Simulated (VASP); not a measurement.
# AgRh in VASP: notebook

AgRh is run at these levels: PBEsol; tasks: single point.

All numbers are computed with VASP 6.6.1; they aren't measurements. Logs are shortened: lines on timing, memory, paths and dates and some standing lists are left out, and cuts for length are marked.

## 1. The cell of the first run

The structure is hexagonal, space group P-6m2 (No. 187). Conventional cell: a = 2.778 Å, b = 2.778 Å, c = 4.809 Å, α = 90.00°, β = 90.00°, γ = 120.00°. Within 3.7 Å of Ag (site symmetry -6m2) lie 6 Ag at 2.78 Å and 6 Rh at 2.89 Å. Rh (site symmetry -6m2) has 6 Rh at 2.78 Å and 6 Ag at 2.89 Å within 3.7 Å.

## 2. Single point, PBEsol

Input file INCAR:

```
SYSTEM = AgRh
ALGO = Normal ; EDIFF = 1E-6
ENCUT = 520 ; GGA = PS
ISIF = 2 ; ISMEAR = -1
LASPH = .True. ; LCHARG = .False.
LREAL = .False. ; LWAVE = .False.
NBANDS = 20 ; NELM = 60
PREC = Accurate ; SIGMA = 0.1
```

Input file KPOINTS:

```
k-points
0
Gamma
  14 14 7
  0 0 0
```

Input file POSCAR:

```
AgRh
1.0
    2.7775880000      0.0000000000      0.0000000000
   -1.3887940000      2.4054620000      0.0000000000
    0.0000000000      0.0000000000      4.8086020000
Ag Rh
1 1
Direct
    0.0000000000      0.0000000000      0.5000000000
    0.6666666667      0.3333333333      0.0000000000
```

Potentials or basis: VASP PAW PBE potentials, release 64 (Ag, Rh_pv).

Command:

```console
$ cat potpaw_PBE.64/Ag/POTCAR potpaw_PBE.64/Rh_pv/POTCAR > POTCAR
$ mpirun -np 1 vasp_std > vasp.out
```

OUTCAR:

```text
SYSTEM = AgRh
   EDIFF = 1E-6
   ENCUT = 520
   GGA = PS
   ISIF = 2
   ISMEAR = -1
   LASPH = .True.
   LREAL = .False.
   NELM = 60
   PREC = Accurate

 ion  position               nearest neighbor table
   1  0.000  0.000  0.500-   2 2.89   2 2.89   2 2.89   2 2.89   2 2.89   2 2.89
   2  0.667  0.333  0.000-   1 2.89   1 2.89   1 2.89   1 2.89   1 2.89   1 2.89

  LATTYP: Found a hexagonal cell.
 ALAT       =     2.7775880000
 C/A-ratio  =     1.7312149966

  Lattice vectors:

 A1 = (   2.7775880000,   0.0000000000,   0.0000000000)
 A2 = (  -1.3887940000,   2.4054620000,   0.0000000000)
 A3 = (   0.0000000000,   0.0000000000,   4.8086020000)

Analysis of symmetry for initial positions (statically):
=====================================================================
 Subroutine PRICEL returns:
 Original cell was already a primitive cell.

 Routine SETGRP: Setting up the symmetry group for a
 hexagonal supercell.

 Subroutine GETGRP returns: Found 12 space group operations
 (whereof 12 operations were pure point group operations)
 out of a pool of 24 trial point group operations.

The static configuration has the point symmetry D_3h.

Analysis of symmetry for dynamics (positions and initial velocities):
=====================================================================
 Subroutine PRICEL returns:
 Original cell was already a primitive cell.

 Routine SETGRP: Setting up the symmetry group for a
 hexagonal supercell.

 Subroutine GETGRP returns: Found 12 space group operations
 (whereof 12 operations were pure point group operations)
 out of a pool of 24 trial point group operations.

The dynamic configuration has the point symmetry D_3h.

 Subroutine INISYM returns: Found 12 space group operations
 (whereof 12 operations are pure point group operations),
 and found     1 'primitive' translations

----------------------------------------------------------------------------------------

                                     Primitive cell

  volume of cell :      32.1281

  direct lattice vectors                    reciprocal lattice vectors
     2.777588000  0.000000000  0.000000000     0.360024597  0.207860278  0.000000000
    -1.388794000  2.405462000  0.000000000     0.000000000  0.415720556  0.000000000
     0.000000000  0.000000000  4.808602000     0.000000000  0.000000000  0.207960651

  length of vectors
     2.777588000  2.777588200  4.808602000     0.415720586  0.415720556  0.207960651

[... 77 lines left out ...]
   LASPH  =      T    aspherical Exc in radial PAW
   ENCUT  =  520.0 eV  38.22 Ry    6.18 a.u.   5.16  5.16  8.94*2*pi/ulx,y,z
   NELM   =     60;   NELMIN=  2; NELMDL= -5     # of ELM steps
   EDIFF  = 0.1E-05   stopping-criterion for ELM
   LREAL  =      F    real-space projection
   EDIFFG = 0.1E-04   stopping-criterion for IOM
   NSW    =      0    number of steps for IOM
   IBRION =     -1    ionic relax: 0-MD 1-quasi-New 2-CG
   NFREE  =      0    steps in history (QN), initial steepest desc. (CG)
   ISIF   =      2    stress and relaxation
   ISYM   =      2    0-nonsym 1-usesym 2-fastsym
   POTIM  = 0.5000    time-step for ionic-motion
   TEBEG  =    0.0;   TEEND  =   0.0 temperature during run
   PSTRESS=    0.0 pullay stress
   NELECT =      26.0000    total number of electrons
   NUPDOWN=      -1.0000    fix difference up-down
   EMIN   =  10.00;   EMAX   =-10.00  energy-range for DOS
   EFERMI =   0.00;   METHOD = LEGACY
   ISMEAR =    -1;   SIGMA  =   0.10  broadening in eV -4-tet -1-fermi 0-gaus
   EFERMI_NEDOS =   21; number of points for ismear=-14 and -15
   IALGO  =     38    algorithm
   IMIX   =      4    mixing-type and parameters
     AMIX     =   0.40;   BMIX     =  1.00
     AMIX_MAG =   1.60;   BMIX_MAG =  1.00
  volume/ion in A,a.u.               =      16.06       108.41
  Fermi-wavevector in a.u.,A,eV,Ry     =   1.525589  2.882945 31.666498  2.327422
  Thomas-Fermi vector in A             =   2.633739
   LORBIT       =      0    0 simple, 1 ext, 2 COOP (PROOUT), +10 PAW based schemes
   GGA     = PS    functional components
   LHFCALC =     F    Hartree Fock is set to
   AEXX    =    0.0000 exact exchange contribution
   IVDW    =     0    specifies the selected vdW correction
   LEPSILON=     F    determine dielectric tensor
   LRPA    =     F    only Hartree local field effects (RPA)
 non-spin polarized calculation
  energy-cutoff  :      520.00
  volume of cell :       32.13
 maximum number of plane-waves:       877
 NGX is ok and might be reduce to    24
   NGX = 11   NGY = 11   NGZ = 17

 number of electron      25.9999998 magnetization

 Free energy of the ion-electron system (eV)
  ---------------------------------------------------
  ext. energy  EPLUGINS =         0.00000000
  ---------------------------------------------------
  free energy    TOTEN  =       -10.86780193 eV

  energy without entropy =      -10.77539749  energy(sigma->0) =      -10.82159971

 E-fermi :   8.6845     XC(G=0): -12.9882

 val. band max:        8.6829023376   @ k =   0.3571   0.2143   0.4286
 cond. band min:       8.6852171739   @ k =   0.1429   0.0000   0.2857
 fundamental gap:      0.0023148363
 Fermi energy:         8.6844608859

 k-point     1 :       0.0000    0.0000    0.0000
  band No.  band energies     occupation
      1     -36.9616      2.00000
      2     -36.9616      2.00000
      3     -36.9401      2.00000
      4       1.4233      2.00000
      5       2.9200      2.00000
      6       4.4199      2.00000
[... 541 lines left out ...]
     19      21.0368      0.00000
     20      21.2192      0.00000

 [... further k-points ...]

------------------------ aborting loop because EDIFF is reached ----------------------------------------

  FORCE on cell =-STRESS in cart. coord.  units (eV):
  Direction    XX          YY          ZZ          XY          YZ          ZX
  --------------------------------------------------------------------------------------
  -------------------------------------------------------------------------------------
  Total       -2.1012766     -2.1012770     -2.1404012     -0.0000000     -0.0000000      0.0000000
  in kB     -104.7873000   -104.7873201   -106.7383818     -0.0000000     -0.0000000      0.0000000
  external PRESSURE =    -105.4376673 kB  Pullay stress =       0.0000000 kB

 VOLUME and BASIS-vectors are now :
 -----------------------------------------------------------------------------
  energy-cutoff  :      520.00
  volume of cell :       32.13
      direct lattice vectors                 reciprocal lattice vectors
     2.777588000  0.000000000  0.000000000     0.360024597  0.207860278  0.000000000
    -1.388794000  2.405462000  0.000000000     0.000000000  0.415720556  0.000000000
     0.000000000  0.000000000  4.808602000     0.000000000  0.000000000  0.207960651

 POSITION                                       TOTAL-FORCE (eV/Angst)
 -----------------------------------------------------------------------------------
      0.00000      0.00000      2.40430         0.000000     -0.000000      0.000000
      1.38879      0.80182      0.00000        -0.000000      0.000000      0.000000
 -----------------------------------------------------------------------------------
    total drift:                               -0.000000      0.000000      0.000000

  FREE ENERGIE OF THE ION-ELECTRON SYSTEM (eV)
  ---------------------------------------------------
  free  energy   TOTEN  =       -10.8678019273 eV

  energy  without entropy=      -10.7753974875  energy(sigma->0) =      -10.82159971
```

OSZICAR:

```text
N       E                     dE             d eps       ncg     rms          rms(c)
DAV:   1     0.219295188618E+03    0.21930E+03   -0.15716E+04  3840   0.140E+03
DAV:   2    -0.735426730842E+01   -0.22665E+03   -0.22022E+03  4008   0.380E+02
DAV:   3    -0.118081468231E+02   -0.44539E+01   -0.44281E+01  4380   0.594E+01
DAV:   4    -0.118325596798E+02   -0.24413E-01   -0.24410E-01  4264   0.438E+00
DAV:   5    -0.118329035637E+02   -0.34388E-03   -0.34388E-03  4340   0.536E-01    0.995E+00
DAV:   6    -0.109384227102E+02    0.89448E+00   -0.34879E+00  4176   0.213E+01    0.611E+00
DAV:   7    -0.109073686045E+02    0.31054E-01   -0.76294E-01  4024   0.851E+00    0.258E+00
DAV:   8    -0.108750051885E+02    0.32363E-01   -0.25433E-01  4040   0.526E+00    0.193E+00
DAV:   9    -0.108678966816E+02    0.71085E-02   -0.19656E-02  4312   0.132E+00    0.118E-01
DAV:  10    -0.108678156467E+02    0.81035E-04   -0.82395E-04  4124   0.187E-01    0.487E-02
DAV:  11    -0.108678022296E+02    0.13417E-04   -0.93682E-05  4304   0.950E-02    0.782E-03
DAV:  12    -0.108678019273E+02    0.30235E-06   -0.20016E-06  3508   0.153E-02
   1 F= -.10867802E+02 E0= -.10821600E+02  d E =-.924044E-01
```

stdout:

```text
POSCAR found type information on POSCAR AgRh
 POSCAR found :  2 types and       2 ions
 scaLAPACK will be used
 -----------------------------------------------------------------------------
|                                                                             |
|                                                                             |
|     You enforced a specific xc type in the INCAR file but a different       |
|     I HOPE YOU KNOW WHAT YOU ARE DOING!                                     |
|                                                                             |
 -----------------------------------------------------------------------------

 LDA part: xc-table for (Slater+PW92), standard interpolation
 POSCAR, INCAR and KPOINTS ok, starting setup
 FFT: planning ... GRIDC
 FFT: planning ... GRID_SOFT
 FFT: planning ... GRID
 WAVECAR not read
 entering main loop
```

Run time: 25 s. Hardware: 1 thread of AMD EPYC 9R45 (Zen 5), shared host; peak memory 0.17 GiB.

Results:

| Property | Result |
| --- | --- |
| Free energy | -10.8678 eV |
| Pressure | -10.5 GPa |
| Band gap on the k mesh | zero (bands 13 and 14 overlap by 1.32 eV) |

Levels at points of the mesh, in eV from the Fermi level:
```
           k point  band 9  band 10  band 11  band 12  band 13  band 14  band 15  band 16  band 17  band 18
(0.00, 0.00, 0.00)   -3.09    -3.09    -1.83    -1.83     0.09     0.11     0.11     5.27    16.57    17.14
(0.50, 0.00, 0.00)   -2.70    -2.19    -1.65    -0.12     1.08     1.79     3.94     8.32     8.58    11.57
```

Caveat: the cell stands under tension; the PAW data sets were made with another functional, which shifts forces and pressure a little.

## 3. Single point, PBEsol

Input file INCAR:

```
SYSTEM = AgRh
ALGO = Normal
EDIFF = 1E-6
ENCUT = 520
GGA = PS
ISIF = 2
ISMEAR = -1
LASPH = .TRUE.
LCHARG = .FALSE.
LREAL = .FALSE.
LWAVE = .FALSE.
NBANDS = 20
NELM = 100
PREC = Accurate
SIGMA = 0.1
```

Input file KPOINTS:

```
k-points
0
G
  14 14 7
  0 0 0
```

Input file POSCAR:

```
AgRh
1.0
    2.7775880000     -0.0416638200      0.0000000000
   -1.4248759300      2.4262939100      0.0000000000
    0.0000000000      0.0000000000      4.8086020000
Ag Rh
1 1
Direct
    0.0000000000      0.0000000000      0.5000000000
    0.6666666667      0.3333333333      0.0000000000
```

Potentials or basis: VASP PAW PBE potentials, release 64 (Ag, Rh_pv).

Command:

```console
$ cat potpaw_PBE.64/Ag/POTCAR potpaw_PBE.64/Rh_pv/POTCAR > POTCAR
$ mpirun -np 1 vasp_std > vasp.out
```

It took 1.8 min on 1 thread of AMD EPYC 9R45 (Zen 5), shared host; peak memory 0.34 GiB.

Results (log left out):

```
Free energy            : -10.8621 eV
Pressure               : -10.4 GPa
Largest force          : 0.029 eV/Å
Band gap on the k mesh : zero (bands 13 and 14 overlap by 1.42 eV)
```

Forces in eV/Å, atoms in the order of the input:
```
Ag  -0.029 -0.001  0.000
Rh   0.029  0.001  0.000
```

Stress tensor (GPa, compression positive):
```
-10.36   2.05   0.00
  2.05 -10.23   0.00
  0.00   0.00 -10.64
```

Levels at points of the mesh, in eV from the Fermi level:
```tsv
k point	band 9	band 10	band 11	band 12	band 13	band 14	band 15	band 16	band 17	band 18
(0.00, 0.00, 0.00)	-3.12	-3.06	-2.04	-1.62	0.07	0.09	0.14	5.27	16.54	17.14
(0.50, 0.00, 0.00)	-2.70	-2.16	-1.57	-0.18	1.13	1.93	4.08	8.54	8.75	11.79
(0.00, 0.50, 0.00)	-2.70	-2.20	-1.65	-0.12	1.06	1.79	3.94	8.33	8.58	11.58
(0.50, 0.50, 0.00)	-2.70	-2.22	-1.74	-0.06	1.03	1.64	3.79	8.11	8.42	11.36
```

Caveat: the cell stands under tension; the PAW data sets were made with another functional, which shifts forces and pressure a little.
